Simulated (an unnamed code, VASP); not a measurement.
# One calculation of EuO, two programs

```
Eu O
1.0
     0.00000    2.48749    2.48749
     2.48749    0.00000    2.48749
     2.48749    2.48749    0.00000
Eu O
1 1
Direct
  0.00000 0.00000 0.00000
  0.50000 0.50000 0.50000
```

Change from the starting cell: volume scaled by 0.95, crystal datasets.

Alike in both runs: task electric field gradients; functional PBE; k mesh 14 × 14 × 14; occupations fermi-dirac, width 0.05 eV; collinear spin.

|  | VASP | unnamed code |
| --- | --- | --- |
| version | VASP 6.6.1 | unnamed code |
| potentials or method | VASP PAW PBE potentials, release 64 (Eu, O), cutoff 520 eV | all-electron PAW with datasets made for the crystal, scalar-relativistic |

The unnamed code gave:

```
pressure (GPa)                                                : 5.8
net moment per atom (μB)                                      : 3.46
size of the moment on the site where the two differ most (μB) : 0.08
```

Task: Which values does VASP return?

Result: Pressure (GPa): 5.4; net moment per atom (μB): 3.46; size of the moment on the site where the two differ most (μB): 0.10.

Site moments also hang on the region over which each program counts them. The unnamed code ran all-electron here, and VASP with PAW potentials.

Spin-orbit coupling is off throughout.
